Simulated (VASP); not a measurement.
Here is a VASP 6.6.1 calculation.

The input INCAR:

```
ALGO = Fast
EDIFF = 1E-7
EDIFFG = -0.01
ENCUT = 600
GGA = RP
IBRION = 2
ISIF = 3
ISMEAR = -1
LASPH = T
LCHARG = F
LREAL = F
LWAVE = F
NELM = 80
NSW = 60
PREC = Accurate
SIGMA = 0.05
```

File KPOINTS:

```
k-points
0
Gamma
  7 7 7
```

File POSCAR:

```
CuO
1.0
    4.1609370000      0.0000000000      0.0000000000
    0.0000000000      4.1609370000      0.0000000000
    0.0000000000      0.0000000000      3.8876430000
Cu O
3 3
Direct
    0.5000000000      0.0000000000      0.5000000000
    0.0000000000      0.5000000000      0.5000000000
    0.0000000000      0.0000000000      0.0000000000
    0.0000000000      0.0000000000      0.5000000000
    0.5000000000      0.0000000000      0.0000000000
    0.0000000000      0.5000000000      0.0000000000
```

Potentials or basis: VASP PAW PBE potentials, release 64 (Cu, O).

The run is started by

```bash
$ cat potpaw_PBE.64/Cu/POTCAR potpaw_PBE.64/O/POTCAR > POTCAR
$ mpirun -np 1 vasp_std > vasp.out
```

(1) Predict the space group after relaxing (to 0.1 Å).

(2) What does it give for the relaxed volume?

(3) What does it give for the relaxed cell?

Answers

(1) P4/mmm (No. 123).

(2) 12.04 Å³/atom.

(3) a = 4.311 Å, b = 4.311 Å, c = 3.887 Å, α = 90.00°, β = 90.00°, γ = 90.00°.

Caveat: the PAW data sets were made with another functional, which shifts forces and pressure a little; an odd number of electrons without spin polarisation forces a metal; a magnetic or distorted state may lie lower.

The RPBE cell relaxation behind this (6 atoms in its input) needed 20 min of wall time on one MPI rank of virtual AMD Turin. The host was shared with other jobs, which can slow a run.
